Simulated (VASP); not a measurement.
# Cu (Cmcm) in VASP: further runs

Cu is run at these levels: PBEsol; tasks: single point.

Everything below comes from runs of VASP 6.6.1. Logs are shortened: lines on timing, memory, paths and dates and some standing lists are left out, and cuts for length are marked.

### Step 1. The cell of the first run

Symmetry: Cmcm, No. 63, orthorhombic system. The conventional cell has a = 2.308 Å, b = 7.570 Å, c = 2.363 Å, α = 90.00°, β = 90.00°, γ = 90.00°. Cu (site symmetry m2m) has 10 Cu at 2.31 to 2.43 Å within 3.1 Å.

### Step 2. Single point, PBEsol

Input file INCAR:

```
SYSTEM = Cu
PREC = Accurate
ENCUT = 520
EDIFF = 1E-6
ISMEAR = -1
SIGMA = 0.05
LREAL = .False.
LASPH = .True.
NELM = 60
ALGO = Normal
ISIF = 2
LWAVE = .False.
LCHARG = .True.
GGA = PS
LELF = .True.
LVHAR = .True.
NBANDS = 18
```

Input file KPOINTS:

```
Automatic mesh
0
Gamma
  11 11 11
  0 0 0
```

Input file POSCAR:

```
Cu
1.0
    1.1539358128     -3.7849939613      0.0000000000
    1.1539358128      3.7849939613      0.0000000000
    0.0000000000      0.0000000000      2.3634338694
Cu
2
Direct
    0.8673462380      0.1326537620      0.7500000000
    0.1326537620      0.8673462380      0.2500000000
```

Potentials or basis: VASP PAW PBE potentials, release 64 (Cu).

The run is started by

```
cat potpaw_PBE.64/Cu/POTCAR > POTCAR
mpirun -np 1 vasp_std > vasp.out
```

OUTCAR:

```text
SYSTEM = Cu
   PREC = Accurate
   ENCUT = 520
   EDIFF = 1E-6
   ISMEAR = -1
   LREAL = .False.
   LASPH = .True.
   NELM = 60
   ISIF = 2
   GGA = PS

 ion  position               nearest neighbor table
   1  0.867  0.133  0.750-   2 2.33   2 2.33   2 2.43   2 2.43   2 2.43   2 2.43
   2  0.133  0.867  0.250-   1 2.33   1 2.33   1 2.43   1 2.43   1 2.43   1 2.43

  LATTYP: Found a base centered orthorhombic cell.
 ALAT       =     2.3078716256
 B/A-ratio  =     3.2800732236
 C/A-ratio  =     1.0240751016

  Lattice vectors:

 A1 = (   1.1539358128,  -3.7849939613,   0.0000000000)
 A2 = (   1.1539358128,   3.7849939613,   0.0000000000)
 A3 = (   0.0000000000,   0.0000000000,   2.3634338694)

Analysis of symmetry for initial positions (statically):
=====================================================================
 Subroutine PRICEL returns:
 Original cell was already a primitive cell.

 Routine SETGRP: Setting up the symmetry group for a
 base centered orthorhombic supercell.

 Subroutine GETGRP returns: Found  8 space group operations
 (whereof  4 operations were pure point group operations)
 out of a pool of  8 trial point group operations.

The static configuration has the point symmetry C_2h.
 The point group associated with its full space group is D_2h.

Analysis of symmetry for dynamics (positions and initial velocities):
=====================================================================
 Subroutine PRICEL returns:
 Original cell was already a primitive cell.

 Routine SETGRP: Setting up the symmetry group for a
 base centered orthorhombic supercell.

 Subroutine GETGRP returns: Found  8 space group operations
 (whereof  4 operations were pure point group operations)
 out of a pool of  8 trial point group operations.

The dynamic configuration has the point symmetry C_2h.
 The point group associated with its full space group is D_2h.

 Subroutine INISYM returns: Found  8 space group operations
 (whereof  4 operations are pure point group operations),
 and found     1 'primitive' translations

----------------------------------------------------------------------------------------

                                     Primitive cell

  volume of cell :      20.6453

  direct lattice vectors                    reciprocal lattice vectors
     1.153935813 -3.784993961  0.000000000     0.433299664 -0.132100607  0.000000000
     1.153935813  3.784993961  0.000000000     0.433299664  0.132100607  0.000000000
[... 78 lines left out ...]
   ICHARG =      2    charge: 1-file 2-atom 10-const
   ISPIN  =      1    spin polarized calculation?
   LNONCOLLINEAR =      F non collinear calculations
   LSORBIT =      F    spin-orbit coupling
   LASPH  =      T    aspherical Exc in radial PAW
   ENCUT  =  520.0 eV  38.22 Ry    6.18 a.u.   7.36  7.36  4.39*2*pi/ulx,y,z
   NELM   =     60;   NELMIN=  2; NELMDL= -5     # of ELM steps
   EDIFF  = 0.1E-05   stopping-criterion for ELM
   LREAL  =      F    real-space projection
   EDIFFG = 0.1E-04   stopping-criterion for IOM
   NSW    =      0    number of steps for IOM
   IBRION =     -1    ionic relax: 0-MD 1-quasi-New 2-CG
   NFREE  =      0    steps in history (QN), initial steepest desc. (CG)
   ISIF   =      2    stress and relaxation
   ISYM   =      2    0-nonsym 1-usesym 2-fastsym
   POTIM  = 0.5000    time-step for ionic-motion
   TEBEG  =    0.0;   TEEND  =   0.0 temperature during run
   PSTRESS=    0.0 pullay stress
   NELECT =      22.0000    total number of electrons
   NUPDOWN=      -1.0000    fix difference up-down
   EMIN   =  10.00;   EMAX   =-10.00  energy-range for DOS
   EFERMI =   0.00;   METHOD = LEGACY
   ISMEAR =    -1;   SIGMA  =   0.05  broadening in eV -4-tet -1-fermi 0-gaus
   EFERMI_NEDOS =   21; number of points for ismear=-14 and -15
   IALGO  =     38    algorithm
   IMIX   =      4    mixing-type and parameters
     AMIX     =   0.40;   BMIX     =  1.00
     AMIX_MAG =   1.60;   BMIX_MAG =  1.00
  volume/ion in A,a.u.               =      10.32        69.66
  Fermi-wavevector in a.u.,A,eV,Ry     =   1.672152  3.159908 38.043123  2.796091
  Thomas-Fermi vector in A             =   2.757349
   LORBIT       =      0    0 simple, 1 ext, 2 COOP (PROOUT), +10 PAW based schemes
   GGA     = PS    functional components
   LHFCALC =     F    Hartree Fock is set to
   AEXX    =    0.0000 exact exchange contribution
   IVDW    =     0    specifies the selected vdW correction
   LEPSILON=     F    determine dielectric tensor
   LRPA    =     F    only Hartree local field effects (RPA)
 non-spin polarized calculation
  energy-cutoff  :      520.00
  volume of cell :       20.65
 maximum number of plane-waves:       573
 NGX is ok and might be reduce to    30

 number of electron      22.0000006 magnetization

 Free energy of the ion-electron system (eV)
  ---------------------------------------------------
  ext. energy  EPLUGINS =         0.00000000
  ---------------------------------------------------
  free energy    TOTEN  =        -8.04003754 eV

  energy without entropy =       -8.03683285  energy(sigma->0) =       -8.03843519

 E-fermi :   9.1987     XC(G=0): -13.6799

 val. band max:        9.1859330466   @ k =   0.4545   0.1818   0.0000
 cond. band min:       9.2629034739   @ k =  -0.0909   0.0909   0.0909
 fundamental gap:      0.0769704273
 Fermi energy:         9.1986990642

 k-point     1 :       0.0000    0.0000    0.0000
  band No.  band energies     occupation
      1      -1.2668      2.00000
      2       3.2908      2.00000
      3       4.2171      2.00000
      4       4.7646      2.00000
      5       5.6535      2.00000
      6       6.0333      2.00000
[... 481 lines left out ...]
      5       5.7906      2.00000
      6       5.8771      2.00000
[... 10 lines left out ...]
     17      32.5837      0.00000
     18      32.8918      0.00000

 [... further k-points ...]
[... 5 lines left out ...]
  --------------------------------------------------------------------------------------
  -------------------------------------------------------------------------------------
  Total        3.9334383      3.9628688      3.9655188      0.0000000     -0.0000000      0.0000000
  in kB      305.2548903    307.5388452    307.7445027      0.0000000     -0.0000000      0.0000000
  external PRESSURE =     306.8460794 kB  Pullay stress =       0.0000000 kB

 VOLUME and BASIS-vectors are now :
 -----------------------------------------------------------------------------
  energy-cutoff  :      520.00
  volume of cell :       20.65
      direct lattice vectors                 reciprocal lattice vectors
     1.153935813 -3.784993961  0.000000000     0.433299664 -0.132100607  0.000000000
     1.153935813  3.784993961  0.000000000     0.433299664  0.132100607  0.000000000
     0.000000000  0.000000000  2.363433869     0.000000000  0.000000000  0.423113171

 POSITION                                       TOTAL-FORCE (eV/Angst)
 -----------------------------------------------------------------------------------
      1.15394     -2.78081      1.77258         0.000000     -0.009177     -0.000000
      1.15394      2.78081      0.59086         0.000000      0.009177      0.000000
 -----------------------------------------------------------------------------------
    total drift:                                0.000000     -0.000000      0.000000

  FREE ENERGIE OF THE ION-ELECTRON SYSTEM (eV)
  ---------------------------------------------------
  free  energy   TOTEN  =        -8.0400375390 eV

  energy  without entropy=       -8.0368328501  energy(sigma->0) =       -8.03843519
```

It took 2.6 min on 1 thread of Intel Xeon 8259CL, shared host; peak memory 0.19 GiB.

What came out:

| Property | Result |
| --- | --- |
| Free energy | -8.0400 eV |
| Pressure | 30.7 GPa |
| Largest force | 0.009 eV/Å |
| Band gap on the k mesh | zero (bands 11 and 12 overlap by 5.86 eV) |

Forces in eV/Å, atoms in the order of the input:
```
Cu   0.000 -0.009  0.000
Cu   0.000  0.009  0.000
```

Levels at points of the mesh, in eV from the Fermi level:
```tsv
k point	band 8	band 9	band 10	band 11	band 12	band 13	band 14	band 15
(0.00, 0.00, 0.00)	-2.27	-1.99	-1.84	-1.52	-0.45	5.69	15.90	20.54
```

Caveat: the cell stands under pressure; the PAW data sets were made with another functional, which shifts forces and pressure a little.

### Step 3. Single point, PBEsol

This run uses another cell than the first one, of 10.72 Å³/atom.

Input file INCAR:

```
SYSTEM = Cu
  PREC = Accurate
  ENCUT = 520
  EDIFF = 1E-6
  ISMEAR = -1
  SIGMA = 0.05
  LREAL = .FALSE.
  LASPH = .TRUE.
  NELM = 100
  ALGO = Normal
  ISIF = 2
  LWAVE = .FALSE.
  LCHARG = .FALSE.
  GGA = PS
  NBANDS = 18
```

Input file KPOINTS:

```
regular mesh
0
G
  11 11 11
  0 0 0
```

Input file POSCAR:

```
Cu
1.0
    1.1699400613     -3.8279076608      0.0000000000
    1.1699400613      3.8279076608      0.0000000000
    0.0000000000      0.0000000000      2.3929329971
Cu
2
Direct
    0.8670785623      0.1329214377      0.7500000000
    0.1329214377      0.8670785623      0.2500000000
```

Potentials or basis: VASP PAW PBE potentials, release 64 (Cu).

The run is started by

```
cat potpaw_PBE.64/Cu/POTCAR > POTCAR
mpirun -np 1 vasp_std > vasp.out
```

It took 2.5 min on 1 thread of Intel Xeon 8259CL, shared host; peak memory 0.2 GiB.

The run converged. Its results:

```yaml
Free_energy: -8.1658 eV
Pressure: 20.7 GPa
Largest_force: 0.007 eV/Å
Band_gap_on_the_k_mesh: zero (bands 11 and 12 overlap by 5.74 eV)
```

Forces in eV/Å, atoms in the order of the input:
```
Cu   0.000 -0.007  0.000
Cu   0.000  0.007  0.000
```

Stress tensor (GPa, compression positive):
```
20.53  0.00  0.00
 0.00 20.76  0.00
 0.00  0.00 20.75
```

Levels at points of the mesh, in eV from the Fermi level:
| k point | band 8 | band 9 | band 10 | band 11 | band 12 | band 13 | band 14 | band 15 |
| --- | --- | --- | --- | --- | --- | --- | --- | --- |
| (0.00, 0.00, 0.00) | -2.21 | -1.95 | -1.80 | -1.50 | -0.34 | 5.48 | 15.55 | 19.97 |

Caveat: the cell stands under pressure; the PAW data sets were made with another functional, which shifts forces and pressure a little.

### Step 4. Single point, PBEsol

This run uses another cell than the first one, of 11.21 Å³/atom.

Input file INCAR:

```
SYSTEM = Cu
ALGO = Normal ; EDIFF = 1E-7
ENCUT = 520 ; GGA = PS
ISIF = 2 ; ISMEAR = -1
LASPH = .TRUE. ; LCHARG = .FALSE.
LREAL = .FALSE. ; LWAVE = .FALSE.
NBANDS = 18 ; NELM = 100
PREC = Accurate ; SIGMA = 0.05
```

Input file KPOINTS:

```
k-points
0
G
  11 11 11
  0 0 0
```

Input file POSCAR:

```
Cu
1.0
    1.1897056590     -3.8801360693      0.0000000000
    1.1897056590      3.8801360693      0.0000000000
    0.0000000000      0.0000000000      2.4285600177
Cu
2
Direct
    0.8667008776      0.1332991224      0.7500000000
    0.1332991224      0.8667008776      0.2500000000
```

The run is started by

```
cat potpaw_PBE.64/Cu/POTCAR > POTCAR
mpirun -np 1 vasp_std > vasp.out
```

Run time: 2.8 min. Hardware: 1 thread of Intel Xeon 8259CL, shared host; peak memory 0.2 GiB.

It converged, with:

```yaml
Free_energy: -8.2616 eV
Pressure: 10.6 GPa
Largest_force: 0.006 eV/Å
Band_gap_on_the_k_mesh: zero (bands 11 and 12 overlap by 5.59 eV)
```

Forces on the atoms (eV/Å):
```
Cu   0.000 -0.006  0.000
Cu   0.000  0.006  0.000
```

Stress tensor (GPa, compression positive):
```
10.50  0.00  0.00
 0.00 10.70  0.00
 0.00  0.00 10.68
```

Levels at points of the mesh, in eV from the Fermi level:
```csv
k point,band 7,band 8,band 9,band 10,band 11,band 12,band 13,band 14,band 15,band 16
"(0.00, 0.00, 0.00)",-2.45,-2.14,-1.91,-1.76,-1.48,-0.21,5.23,15.14,19.30,20.12
```

Caveat: the cell stands under pressure; the PAW data sets were made with another functional, which shifts forces and pressure a little.

### Step 5. Single point, PBEsol

This run uses another cell than the first one, of 11.51 Å³/atom.

Input file INCAR:

```
SYSTEM = Cu
PREC     = Accurate       ! precision mode
ENCUT    = 520            ! plane-wave cutoff, eV
EDIFF    = 1E-7           ! SCF threshold, eV
ISMEAR   = -1             ! smearing method
SIGMA    = 0.05           ! smearing width, eV
LREAL    = .FALSE.        ! projectors in reciprocal space
LASPH    = .TRUE.         ! aspherical terms in the spheres
NELM     = 80             ! most SCF steps
ALGO     = Normal         ! electronic algorithm
ISIF     = 2              ! what is computed and relaxed
LWAVE    = .FALSE.        ! write WAVECAR
LCHARG   = .FALSE.        ! write CHGCAR
GGA      = PS             ! functional
NBANDS   = 18             ! bands
```

Input file KPOINTS:

```
regular mesh
0
G
  11 11 11
  0 0 0
```

Input file POSCAR:

```
Cu
1.0
    1.2017058231     -3.9110221745      0.0000000000
    1.2017058231      3.9110221745      0.0000000000
    0.0000000000      0.0000000000      2.4498665273
Cu
2
Direct
    0.8664429480      0.1335570520      0.7500000000
    0.1335570520      0.8664429480      0.2500000000
```

The run is started by

```
cat potpaw_PBE.64/Cu/POTCAR > POTCAR
mpirun -np 1 vasp_std > vasp.out
```

It took 2.6 min on 1 thread of Intel Xeon 8259CL, shared host; peak memory 0.2 GiB.

The run converged. Its results:

| Quantity | Value |
| --- | --- |
| Free energy | -8.2926 eV |
| Pressure | 5.6 GPa |
| Largest force | 0.005 eV/Å |
| Band gap on the k mesh | zero (bands 11 and 12 overlap by 5.51 eV) |

Forces in eV/Å, atoms in the order of the input:
```
Cu   0.000 -0.005  0.000
Cu   0.000  0.005  0.000
```

Stress tensor (GPa, compression positive):
```
5.50 0.00 0.00
0.00 5.70 0.00
0.00 0.00 5.67
```

Levels at points of the mesh, in eV from the Fermi level:
```
           k point  band 9  band 10  band 11  band 12  band 13  band 14
(0.00, 0.00, 0.00)   -1.88    -1.74    -1.46    -0.14     5.08    14.91
```

Caveat: the cell stands under pressure; the PAW data sets were made with another functional, which shifts forces and pressure a little.

(Part 1 of 2 ends here.)

The gap in the log of VASP goes by the Fermi energy; the results here count the filled bands.